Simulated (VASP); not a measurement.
# Si4Ru (C2/m) in VASP: single point with PBE

Aim: the single point of Si4Ru with PBE.

Everything below comes from runs of VASP 6.6.1. Logs are shortened: lines on timing, memory, paths and dates and some standing lists are left out, and cuts for length are marked.

## 1. The cell of the first run

It takes space group C2/m (No. 12, monoclinic). The conventional cell has a = 7.002 Å, b = 4.723 Å, c = 4.955 Å, α = 90.00°, β = 91.49°, γ = 90.00°. Within 3.2 Å of Si (site symmetry m) lie 3 Ru at 2.39 to 2.66 Å and 6 Si at 2.40 to 3.09 Å. Within 3.1 Å of Si (site symmetry 2/m) lie 6 Si at 2.36 to 3.08 Å. Si (site symmetry 2/m) has 4 Si at 2.36 to 3.09 Å and 2 Ru at 2.48 Å within 3.1 Å. Ru (site symmetry 2/m) has 8 Si at 2.39 to 2.66 Å within 3.2 Å.

The cell was generated, and may not be a known phase.

## 2. Single point, PBE

File INCAR:

```
PREC = Accurate
ENCUT = 500
EDIFF = 1E-6
ISMEAR = 0
SIGMA = 0.2
LREAL = F
LASPH = T
NELM = 120
ALGO = Normal
ISIF = 2
LWAVE = F
LCHARG = F
GGA = PE
NBANDS = 23
GGA_COMPAT = F
```

File KPOINTS:

```
Automatic mesh
0
Gamma
  5 5 3
```

File POSCAR:

```
Si4Ru
1.0
    3.5001349320     -2.3615788122      0.0767723290
    3.5001349320      2.3615788122      0.0767723290
   -0.2372229332      0.0000000000      4.9495780099
Si Ru
4 1
Direct
    0.3345674994      0.3345674994      0.4184351434
    0.6654325006      0.6654325006      0.5815648566
    0.5000000000      0.5000000000      0.0000000000
    0.0000000000      0.0000000000      0.0000000000
    0.0000000000      0.0000000000      0.5000000000
```

Potentials or basis: VASP PAW PBE potentials, release 64 (Si, Ru_pv).

Command:

```sh
$ cat potpaw_PBE.64/Si/POTCAR potpaw_PBE.64/Ru_pv/POTCAR > POTCAR
$ mpirun -np 1 vasp_std > vasp.out
```

OUTCAR:

```text
PREC = Accurate
   ENCUT = 500
   EDIFF = 1E-6
   ISMEAR = 0
   LREAL = F
   LASPH = T
   NELM = 120
   ISIF = 2
   GGA = PE

 ion  position               nearest neighbor table
   1  0.335  0.335  0.418-   5 2.39   3 2.40   2 2.43   5 2.66   5 2.66   2 2.77   2 2.77   3 3.08
                             4 3.09
   2  0.665  0.665  0.582-   5 2.39   3 2.40   1 2.43   5 2.66   5 2.66   1 2.77   1 2.77   3 3.08
                             4 3.09
   3  0.500  0.500  0.000-   4 2.36   4 2.36   1 2.40   2 2.40   2 3.08   1 3.08
   4  0.000  0.000  0.000-   3 2.36   3 2.36   5 2.48   5 2.48   1 3.09   2 3.09
   5  0.000  0.000  0.500-   1 2.39   2 2.39   4 2.48   4 2.48   2 2.66   2 2.66   1 2.66   1 2.66

  LATTYP: Found a base centered monoclinic cell.
 ALAT       =     7.0019535939
 B/A-ratio  =     0.6745485472
 C/A-ratio  =     0.7076967138
 COS(beta)  =    -0.0259577581

  Lattice vectors:

 A1 = (   3.5001349320,  -2.3615788122,   0.0767723290)
 A2 = (   3.5001349320,   2.3615788122,   0.0767723290)
 A3 = (  -0.2372229332,   0.0000000000,   4.9495780099)

Analysis of symmetry for initial positions (statically):
=====================================================================
 Subroutine PRICEL returns:
 Original cell was already a primitive cell.

 Routine SETGRP: Setting up the symmetry group for a
 base centered monoclinic supercell.

 Subroutine GETGRP returns: Found  4 space group operations
 (whereof  4 operations were pure point group operations)
 out of a pool of  4 trial point group operations.

The static configuration has the point symmetry C_2h.

Analysis of symmetry for dynamics (positions and initial velocities):
=====================================================================
 Subroutine PRICEL returns:
 Original cell was already a primitive cell.

 Routine SETGRP: Setting up the symmetry group for a
 base centered monoclinic supercell.

 Subroutine GETGRP returns: Found  4 space group operations
 (whereof  4 operations were pure point group operations)
 out of a pool of  4 trial point group operations.

The dynamic configuration has the point symmetry C_2h.

 Subroutine INISYM returns: Found  4 space group operations
 (whereof  4 operations are pure point group operations),
 and found     1 'primitive' translations

----------------------------------------------------------------------------------------

                                     Primitive cell

  volume of cell :      81.9109

  direct lattice vectors                    reciprocal lattice vectors
     3.500134932 -2.361578812  0.076772329     0.142701620 -0.211722767  0.006839390
[... 95 lines left out ...]
   IBRION =     -1    ionic relax: 0-MD 1-quasi-New 2-CG
   NFREE  =      0    steps in history (QN), initial steepest desc. (CG)
   ISIF   =      2    stress and relaxation
   ISYM   =      2    0-nonsym 1-usesym 2-fastsym
   POTIM  = 0.5000    time-step for ionic-motion
   TEBEG  =    0.0;   TEEND  =   0.0 temperature during run
   PSTRESS=    0.0 pullay stress
   NELECT =      30.0000    total number of electrons
   NUPDOWN=      -1.0000    fix difference up-down
   EMIN   =  10.00;   EMAX   =-10.00  energy-range for DOS
   EFERMI =   0.00;   METHOD = LEGACY
   ISMEAR =     0;   SIGMA  =   0.20  broadening in eV -4-tet -1-fermi 0-gaus
   EFERMI_NEDOS =   21; number of points for ismear=-14 and -15
   IALGO  =     38    algorithm
   IMIX   =      4    mixing-type and parameters
     AMIX     =   0.40;   BMIX     =  1.00
     AMIX_MAG =   1.60;   BMIX_MAG =  1.00
  volume/ion in A,a.u.               =      16.38       110.55
  Fermi-wavevector in a.u.,A,eV,Ry     =   1.171300  2.213435 18.666416  1.371943
  Thomas-Fermi vector in A             =   2.307745
   LORBIT       =      0    0 simple, 1 ext, 2 COOP (PROOUT), +10 PAW based schemes
   GGA     = PE    functional components
   LHFCALC =     F    Hartree Fock is set to
   AEXX    =    0.0000 exact exchange contribution
   IVDW    =     0    specifies the selected vdW correction
   LEPSILON=     F    determine dielectric tensor
   LRPA    =     F    only Hartree local field effects (RPA)
 non-spin polarized calculation
 Gauss-broadening in eV      SIGMA  =   0.20
  energy-cutoff  :      500.00
  volume of cell :       81.91
 maximum number of plane-waves:      2099
   NGX = 15   NGY = 15   NGZ = 19

 number of electron      30.0000000 magnetization

 Free energy of the ion-electron system (eV)
  ---------------------------------------------------
  ext. energy  EPLUGINS =         0.00000000
  ---------------------------------------------------
  free energy    TOTEN  =       -29.58017178 eV

  energy without entropy =      -29.51176807  energy(sigma->0) =      -29.54596993

 E-fermi :   8.4703     XC(G=0): -10.9380

 val. band max:        8.4404571457   @ k =   0.4000   0.4000  -0.0000
 cond. band min:       8.4899899686   @ k =   0.0000   0.0000   0.3333
 fundamental gap:      0.0495328229
 Fermi energy:         8.4703423370

 k-point     1 :       0.0000    0.0000    0.0000
  band No.  band energies     occupation
      1     -34.0699      2.00000
      2     -33.9656      2.00000
      3     -33.9633      2.00000
      4      -4.0520      2.00000
      5       0.0520      2.00000
      6       2.2158      2.00000
[... 613 lines left out ...]
     22      13.7845      0.00000
     23      15.0834      0.00000

------------------------ aborting loop because EDIFF is reached ----------------------------------------

  FORCE on cell =-STRESS in cart. coord.  units (eV):
  Direction    XX          YY          ZZ          XY          YZ          ZX
  --------------------------------------------------------------------------------------
  -------------------------------------------------------------------------------------
  Total       -0.2222568      0.0109490     -0.0216314      0.0000000      0.0000000      0.0199207
  in kB       -4.3473428      0.2141628     -0.4231108      0.0000000      0.0000000      0.3896486
  external PRESSURE =      -1.5187636 kB  Pullay stress =       0.0000000 kB

 VOLUME and BASIS-vectors are now :
 -----------------------------------------------------------------------------
  energy-cutoff  :      500.00
  volume of cell :       81.91
      direct lattice vectors                 reciprocal lattice vectors
     3.500134932 -2.361578812  0.076772329     0.142701620 -0.211722767  0.006839390
     3.500134932  2.361578812  0.076772329     0.142701620  0.211722767  0.006839390
    -0.237222933  0.000000000  4.949578010    -0.004426856  0.000000000  0.201825256

 POSITION                                       TOTAL-FORCE (eV/Angst)
 -----------------------------------------------------------------------------------
      2.24280      0.00000      2.12245         0.044912      0.000000     -0.009325
      4.52025      0.00000      2.98067        -0.044912      0.000000      0.009325
      3.50013      0.00000      0.07677        -0.000000      0.000000      0.000000
      0.00000      0.00000      0.00000         0.000000     -0.000000      0.000000
     -0.11861      0.00000      2.47479         0.000000      0.000000      0.000000
 -----------------------------------------------------------------------------------
    total drift:                               -0.000000      0.000000      0.000000

  FREE ENERGIE OF THE ION-ELECTRON SYSTEM (eV)
  ---------------------------------------------------
  free  energy   TOTEN  =       -29.5801717827 eV

  energy  without entropy=      -29.5117680742  energy(sigma->0) =      -29.54596993
```

stdout:

```text
POSCAR found type information on POSCAR SiRu
 POSCAR found :  2 types and       5 ions
 scaLAPACK will be used
 LDA part: xc-table for (Slater+PW92), standard interpolation
 POSCAR, INCAR and KPOINTS ok, starting setup
 FFT: planning ... GRIDC
 FFT: planning ... GRID_SOFT
 FFT: planning ... GRID
 WAVECAR not read
 entering main loop
```

Run time: 34 s. Hardware: 1 thread of Intel Xeon 8481C, shared host; peak memory 0.19 GiB.

What came out:

```
Free energy            : -29.5802 eV
Pressure               : -0.2 GPa
Largest force          : 0.046 eV/Å
Band gap on the k mesh : zero (bands 15 and 16 overlap by 0.66 eV)
```

Forces on the atoms (eV/Å):
```
Si   0.045  0.000 -0.009
Si  -0.045  0.000  0.009
Si   0.000  0.000  0.000
Si   0.000  0.000  0.000
Ru   0.000  0.000  0.000
```

Levels at points of the mesh, in eV from the Fermi level:
```csv
k point,band 11,band 12,band 13,band 14,band 15,band 16,band 17,band 18,band 19,band 20
"(0.00, 0.00, 0.00)",-2.46,-2.15,-2.01,-0.43,0.23,1.43,1.66,1.91,2.71,2.74
```

Caveat: the k points lie up to 0.42 Å⁻¹ apart, too coarse for converged energies and pressures of a metal.

The gap in the log of VASP goes by the Fermi energy; the results here count the filled bands.